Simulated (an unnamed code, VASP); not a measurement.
## One calculation of Ti3NO2, two programs

```
CELL_PARAMETERS angstrom
4.94885 0.00000 0.00000
-2.47442 4.28583 0.00000
0.00000 0.00000 2.76887
ATOMIC_POSITIONS crystal
Ti 0.00000 0.67359 0.00000
Ti 0.67359 0.00000 0.00000
Ti 0.32641 0.32641 0.00000
N 0.00000 0.00000 0.50000
O 0.66667 0.33333 0.50000
O 0.33333 0.66667 0.50000
```

Alike in both runs: functional PBE; k mesh 12 × 12 × 14; occupations gaussian, width 0.1 eV; no spin polarisation.

The unnamed code relaxed the structure, and its values are those at the end. VASP's run is a single point on that final structure, the one shown.

|  | VASP | unnamed code |
| --- | --- | --- |
| version | VASP 6.6.1 | unnamed code |
| potentials or method | VASP PAW PBE potentials, release 64 (Ti_sv, N, O) | scalar-relativistic, plane waves, PAW |
| plane-wave cutoff (eV) | 600 | 420 |
| valence electrons in the cell | 53 | 53 |

The unnamed code gave:

```
gap on the k mesh at the Fermi level (eV) : none
pressure (GPa)                            : 0.0
```

Problem. What did VASP give for the same quantities?

Solution. gap on the k mesh at the Fermi level (eV): none; pressure (GPa): 0.3.

A gap of «none» marks a metal or a gap that the smearing closes.

Cost of the runs:

- unnamed code: 34 s of wall time on 1 thread of an Intel Xeon 6975P-C (Granite Rapids), started by `dft run input.yaml --threads 1 --pin off --max-ram 2560MiB --backend cpu --events-out ev --progress --plain --runs-dir out`.

Each time is that of a single run on a shared host, so it is rough. The unnamed code's time covers its whole relaxation, of 2 steps. The unnamed code was a development build.
